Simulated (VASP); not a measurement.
## BN: relaxation of the atoms with PBE+D3(BJ)

System: BN, a slab with vacuum.

```
B N
1.0
     2.50884    0.00000    0.00000
    -1.25442    2.17272    0.00000
     0.00000    0.00000   17.50000
B N
2 2
Direct
  0.33333 0.66667 0.25714
  0.50000 0.00000 0.45450
  0.66667 0.33333 0.25709
  0.83333 0.66667 0.45455
```

This cell differs from its parent crystal: layers slid over each other.

```json
{
 "Program": "VASP 6.6.1",
 "Task": "relaxation of the atoms",
 "Functional": "PBE",
 "Dispersion": "D3(BJ)",
 "Potentials or basis": "VASP PAW PBE potentials, release 64 (B, N)",
 "Cutoff": "520 eV",
 "k mesh": "12 × 12 × 1",
 "Occupations": "gaussian, width 0.05 eV",
 "Spin": "no spin polarisation",
 "Dipole correction": "yes",
 "Atoms held fixed (from 0)": "[0]",
 "Further INCAR settings": "ALGO = Normal; EDIFF = 1e-07; NELMDL = -8; IBRION = 2; EDIFFG = -0.003; NSW = 40",
 "Atoms held along some axes (from 0)": "atom 1 along a and b; atom 2 along a and b; atom 3 along a and b"
}
```

| Property | Result |
| --- | --- |
| Energy gained by relaxing | 0.0 meV/atom |
| Ionic steps | 22 |
| Band gap on the k mesh | 4.24 eV |
| Dispersion energy per atom | -0.103 eV |

Step by step:
| step | energy change (eV) | largest force on free atoms (eV/Å) | pressure (GPa) |
| --- | --- | --- | --- |
| 1 | 0.0000 | 0.0048 | -0.12 |
| 2 | 0.0000 | 0.0044 | -0.12 |
| 3 | 0.0000 | 0.0068 | -0.12 |
| 4 | 0.0000 | 0.0156 | -0.12 |
| 5 | 0.0000 | 0.0093 | -0.12 |
| 6 | 0.0000 | 0.0099 | -0.12 |
| 7 | 0.0000 | 0.0099 | -0.12 |
| 8 | 0.0000 | 0.0100 | -0.12 |
| 9 | 0.0000 | 0.0100 | -0.12 |
| 10 | 0.0000 | 0.0153 | -0.12 |
| 11 | 0.0000 | 0.0332 | -0.12 |
| 12 | 0.0000 | 0.0285 | -0.12 |
| 13 | 0.0000 | 0.0278 | -0.12 |
| 14 | -0.0001 | 0.0268 | -0.12 |
| 15 | -0.0001 | 0.0260 | -0.12 |
| 16 | -0.0001 | 0.0244 | -0.12 |
| 17 | -0.0001 | 0.0209 | -0.12 |
| 18 | -0.0001 | 0.0139 | -0.12 |
| 19 | -0.0001 | 0.0189 | -0.13 |
| 20 | -0.0001 | 0.0101 | -0.13 |
| 21 | -0.0001 | 0.0045 | -0.13 |
| 22 | -0.0001 | 0.0026 | -0.13 |

Final structure:
```
B N
1.0
     2.50884    0.00000    0.00000
    -1.25442    2.17272    0.00000
     0.00000    0.00000   17.50000
B N
2 2
Direct
  0.33333 0.66667 0.25714
  0.50000 0.00000 0.45640
  0.66667 0.33333 0.25711
  0.83333 0.66667 0.45645
```

Levels at points of the mesh, in eV from the valence-band top:
```tsv
k point	band 5	band 6	band 7	band 8	band 9	band 10	band 11	band 12
(0.00, 0.00, 0.00)	-1.48	-1.48	-1.45	-1.45	4.63	5.21	6.08	7.51
(0.50, 0.00, 0.00)	-4.26	-4.23	-1.24	-0.82	4.24	5.10	9.43	9.77
(0.00, 0.50, 0.00)	-4.26	-4.23	-1.16	-0.91	4.40	4.94	9.43	9.77
```

Wall time 16 min on 1 thread of Intel Xeon 8259CL, on a shared host, peak memory 0.25 GiB.

Caveat: the cell differs from its parent crystal (layers slid over each other).
